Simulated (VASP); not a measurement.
Here is a VASP 6.6.1 calculation.

The input INCAR:

```
PREC = Accurate
ENCUT = 600
EDIFF = 1E-6
ISMEAR = 0
SIGMA = 0.1
LREAL = False
LASPH = True
NELM = 80
ALGO = Normal
ISIF = 3
LWAVE = False
LCHARG = False
GGA = PE
IBRION = 2
NSW = 90
EDIFFG = -0.04
```

File KPOINTS:

```
regular mesh
0
Gamma
  3 3 4
```

File POSCAR:

```
SiSe3
1.0
    9.5176156400      0.0000000000      0.0000000000
   -4.7588078200      8.2424969200      0.0000000000
    0.0000000000      0.0000000000      4.8846043600
Si Se
3 9
Direct
    0.5000000000      0.0000000000      0.0000000000
    0.5000000000      0.5000000000      0.0000000000
    0.0000000000      0.5000000000      0.0000000000
    0.5000000000      0.0000000000      0.5000000000
    0.5000000000      0.7500000000      0.0000000000
    0.5000000000      0.2500000000      0.0000000000
    0.2500000000      0.7500000000      0.0000000000
    0.7500000000      0.2500000000      0.0000000000
    0.5000000000      0.5000000000      0.5000000000
    0.2500000000      0.5000000000      0.0000000000
    0.7500000000      0.5000000000      0.0000000000
    0.0000000000      0.5000000000      0.5000000000
```

Potentials or basis: VASP PAW PBE potentials, release 64 (Si, Se).

Command:

```bash
$ cat potpaw_PBE.64/Si/POTCAR potpaw_PBE.64/Se/POTCAR > POTCAR
$ mpirun -np 1 vasp_std > vasp.out
```

(1) What does it give for the relaxed volume?

(2) Predict the space group after relaxing (to 0.1 Å).

(3) Predict the band gap on the k mesh.

(4) Predict the relaxed cell.

Answers

(1) 38.96 Å³/atom.

(2) P6/mmm (No. 191).

(3) zero (bands 33 and 34 overlap by 0.84 eV).

(4) a = 10.547 Å, b = 10.547 Å, c = 4.853 Å, α = 90.00°, β = 90.00°, γ = 120.00°.

Caveat: the volume moved by over 15 % at a fixed basis, so the end points are rough.

Time and hardware: the PBE cell relaxation behind this (12 atoms in its input) took 41 min of wall time on one MPI rank of Intel Xeon Platinum 8488C (Sapphire Rapids). The host was shared, so the time is rough.
